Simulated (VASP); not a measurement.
A run of VASP 6.6.1:

File INCAR:

```
SYSTEM = Si3N4
ALGO     = Normal         ! electronic algorithm
EDIFF    = 1E-6           ! SCF threshold, eV
ENCUT    = 520            ! plane-wave cutoff, eV
GGA      = PE             ! functional
ISIF     = 2              ! what is computed and relaxed
ISMEAR   = 0              ! smearing method
ISYM     = 0            
LASPH    = .TRUE.         ! aspherical terms in the spheres
LCHARG   = .FALSE.        ! write CHGCAR
LREAL    = .FALSE.        ! projectors in reciprocal space
LWAVE    = .FALSE.        ! write WAVECAR
NBANDS   = 45             ! bands
NELM     = 60             ! most SCF steps
PREC     = Accurate       ! precision mode
SIGMA    = 0.1            ! smearing width, eV
```

KPOINTS

```
Automatic mesh
0
Gamma
  2 2 2
  0.5 0.5 0.5
```

Contents of POSCAR:

```
Si3N4
1.0
    5.1717564385     -0.0085334169      0.0240407543
   -0.0094554874      4.9516463677      0.0423329151
    0.0332305373      0.0248321598      5.9287548300
Si N
6 8
Direct
    0.8623183749      0.7372121870      0.7974922156
    0.2071545524      0.2367144342      0.2897081868
    0.7035403031      0.4051312815      0.5213474424
    0.3558770841      0.7387607961      0.5416251702
    0.6962782082      0.2352375098      0.0347181696
    0.3697006562      0.7382673374      0.0391298937
    0.1891704398      0.8200856784      0.7931743176
    0.8340067921      0.3770045891      0.7957507260
    0.3652565956      0.3806648914      0.5139789153
    0.8770791893      0.3093318959      0.2816417966
    0.3898517579      0.3839437722      0.0689213406
    0.6923065784      0.7678280769      0.5495478190
    0.6751488939      0.8860592113      1.0023421973
    0.2496513687      0.8855184931      0.2880861881
```

Potentials or basis: VASP PAW PBE potentials, release 64 (Si, N).

The run is started by

```bash
$ cat potpaw_PBE.64/Si/POTCAR potpaw_PBE.64/N/POTCAR > POTCAR
$ mpirun -np 1 vasp_std > vasp.out
```

Hardware: 1 thread of Intel Xeon 8259CL (shared host).

How long does it take, and how much memory?

Run time: 52 s on 1 thread of Intel Xeon 8259CL (shared host), peak memory 0.25 GiB. Counts: scf iterations 15, k points 4.
